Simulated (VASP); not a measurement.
Here is a VASP 6.6.1 calculation.

INCAR

```
  PREC = Accurate
  ENCUT = 600
  EDIFF = 1E-6
  ISMEAR = 0
  SIGMA = 0.01
  LREAL = False
  LASPH = True
  NELM = 120
  ALGO = Normal
  ISIF = 2
  LWAVE = False
  LCHARG = False
  GGA = PS
  NBANDS = 17
  GGA_COMPAT = False
```

File KPOINTS:

```
Automatic mesh
0
Gamma
  8 8 8
```

File POSCAR:

```
ZnC2
1.0
   -1.6498974892      1.6498974892      2.5349825372
    1.6498974892     -1.6498974892      2.5349825372
    1.6498974892      1.6498974892     -2.5349825372
Zn C
1 2
Direct
    0.0000000000      0.0000000000      0.0000000000
    0.6226438793      0.6226438793      0.0000000000
    0.3773561207      0.3773561207      0.0000000000
```

Potentials or basis: VASP PAW PBE potentials, release 64 (Zn, C).

Command:

```bash
$ cat potpaw_PBE.64/Zn/POTCAR potpaw_PBE.64/C/POTCAR > POTCAR
$ mpirun -np 1 vasp_std > vasp.out
```

(1) Estimate the band gap on the k mesh.

(2) Estimate the largest force.

Results:

(1) 0.72 eV (least direct gap 2.89 eV).

(2) 0.115 eV/Å.

Caveat: the PAW data sets were made with another functional, which shifts forces and pressure a little.

The PBEsol single point behind this (3 atoms in its input) took 36 s (wall time) on one MPI rank of Intel Xeon 8481C. The host was shared, so the time is rough.
